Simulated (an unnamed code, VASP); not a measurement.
## One calculation of CaO, two programs

```
Ca O
1.0
     0.00000    2.55893    2.55893
     2.55893    0.00000    2.55893
     2.55893    2.55893    0.00000
Ca O
1 1
Direct
  0.00000 0.00000 0.00000
  0.50000 0.50000 0.50000
```

Alike in both runs: task single point; functional PBE; k mesh 9 × 9 × 9; no spin polarisation.

|  | VASP | unnamed code |
| --- | --- | --- |
| version | VASP 6.6.1 | unnamed code |
| potentials or method | VASP PAW PBE potentials, release 64 (Ca_sv, O), cutoff 600 eV | PAW plane waves |
| occupations | methfessel-paxton of order 1, width 0.074 eV | cold, width 0.074 eV |
| valence electrons in the cell | 16 | 16 |

```tsv
	VASP	unnamed code	unnamed code less VASP
gap on the k mesh at the Fermi level (eV)	3.35	3.36	+0.008
pressure (GPa)	-12.4	-12.5	-0.19
```
